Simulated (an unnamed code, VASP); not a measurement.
Two plane-wave programs on Mo

```
CELL_PARAMETERS angstrom
-1.61649 1.61649 1.61649
1.61649 -1.61649 1.61649
1.61649 1.61649 -1.61649
ATOMIC_POSITIONS crystal
Mo 0.00000 0.00000 0.00000
```

Alike in both runs: task single point; functional LDA; k mesh 23 × 23 × 23; occupations fermi-dirac, width 0.1 eV; no spin polarisation.

|  | VASP | unnamed code |
| --- | --- | --- |
| version | VASP 6.6.1 | unnamed code |
| potentials or method | VASP PAW LDA potentials, release 64 (Mo_sv), cutoff 520 eV | plane waves (420 eV) with PAW, scalar-relativistic |
| valence electrons in the cell | 14 | 14 |

|  | VASP | unnamed code | unnamed code less VASP |
| --- | --- | --- | --- |
| pressure (GPa) | -25.5 | -26.3 | -0.84 |

LDA's correlation is that of Perdew and Zunger in VASP and of Perdew and Wang (1992) in the unnamed code.
